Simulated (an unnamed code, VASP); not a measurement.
## One calculation of MoRu3W, two programs

```
CELL_PARAMETERS angstrom
4.30458 0.00000 0.00000
0.00000 4.30458 0.00000
0.00000 0.00000 4.30458
ATOMIC_POSITIONS crystal
Mo 0.00000 0.00000 0.00000
Ru 0.00000 0.50000 0.50000
Ru 0.50000 0.00000 0.50000
Ru 0.50000 0.50000 0.00000
W 0.50000 0.50000 0.50000
```

Change from the starting cell: species swapped into the Ca3GeN type (Pm-3m, No. 221).

Alike in both runs: task relaxation of cell and atoms; functional PBE; k mesh 4 × 4 × 4; occupations gaussian, width 0.1 eV; no spin polarisation.

|  | VASP | unnamed code |
| --- | --- | --- |
| version | VASP 6.6.1 | unnamed code |
| potentials or method | VASP PAW PBE potentials, release 64 (Mo_sv, Ru_pv, W_sv), cutoff 600 eV | scalar-relativistic, plane waves, PAW |
| valence electrons in the cell | 70 | 76 |

```tsv
	VASP	unnamed code	unnamed code less VASP
gap on the k mesh at the Fermi level, each at its own relaxed structure (eV)	none	none	-
relaxed volume (Å³/atom)	19.50	19.34	-0.160
relaxed cell length with the largest relative difference (Å)	4.603	4.590	-0.0127
```

A gap of «none» marks a metal or a gap that the smearing closes. VASP's potentials hold 70 valence electrons a cell and the unnamed code's 76, so a difference there can come from the potentials and not from the codes.

The k mesh is coarse, so the values compare programs but aren't converged. Neither program's run includes spin-orbit coupling. Noted on VASP's run: the volume moved by over 15 %.

How long it took:

|  | VASP | unnamed code |
| --- | --- | --- |
| wall time | not given | 15 s |
| run on | 1 core | 1 thread |
| processor | Intel Xeon 6975P-C (Granite Rapids) | Intel Xeon at 2.7 GHz |
| launch command | `mpirun -np 1 vasp_std > vasp.out` | `dft run input.yaml --threads 1 --pin off --max-ram 2560MiB --backend cpu --events-out ev --progress --plain --runs-dir out` |

Each time is that of a single run on a shared host, so it is rough. The unnamed code's time covers its whole relaxation, of 5 steps. The unnamed code was a development build.
